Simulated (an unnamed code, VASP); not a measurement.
# One calculation of LaZn, two programs

```
La Zn
1.0
     3.75000    0.00000    0.00000
     0.00000    3.75000    0.00000
     0.00000    0.00000    3.78750
La Zn
1 1
Direct
  0.50000 0.50000 0.50000
  0.00000 0.00000 0.00000
```

Change from the starting cell: zz strain of +1 %, PAW files.

Alike in both runs: task electric field gradients; functional LDA; k mesh 9 × 9 × 9; occupations fermi-dirac, width 0.05 eV; no spin polarisation.

```csv
,VASP,unnamed code
version,VASP 6.6.1,unnamed code
potentials or method,"VASP PAW LDA potentials, release 64 (La, Zn)","PAW with the unnamed code's default frozen-core files, scalar-relativistic"
plane-wave cutoff (eV),520,420
valence electrons in the cell,23,23
```

```tsv
	VASP	unnamed code	unnamed code less VASP
pressure (GPa)	-4.4	-4.4	-0.04
traceless stress, the component that is largest in VASP (GPa)	-0.18	-0.18	+0.001
size of Vzz on the site where it differs most (V/Å²)	5.5	5.1	-0.43
```

LDA's correlation is that of Perdew and Zunger in VASP and of Perdew and Wang (1992) in the unnamed code.

Spin-orbit coupling is off throughout.

Cost of the runs:

|  | VASP | unnamed code |
| --- | --- | --- |
| wall time | not given | 7.5 s |
| run on | 1 core | 1 thread |
| processor | Intel Xeon Platinum 8488C (Sapphire Rapids) | Arm Neoverse V1 |
| launch command | `mpirun -np 1 vasp_std > vasp.out` | `dft run input.yaml --threads 1 --pin off --max-ram 3072MiB --backend cpu --events-out ev --progress --plain --runs-dir out` |

Each run was timed once on a shared host, so it is rough. A time includes anything else that the run computed. The unnamed code was a development build.
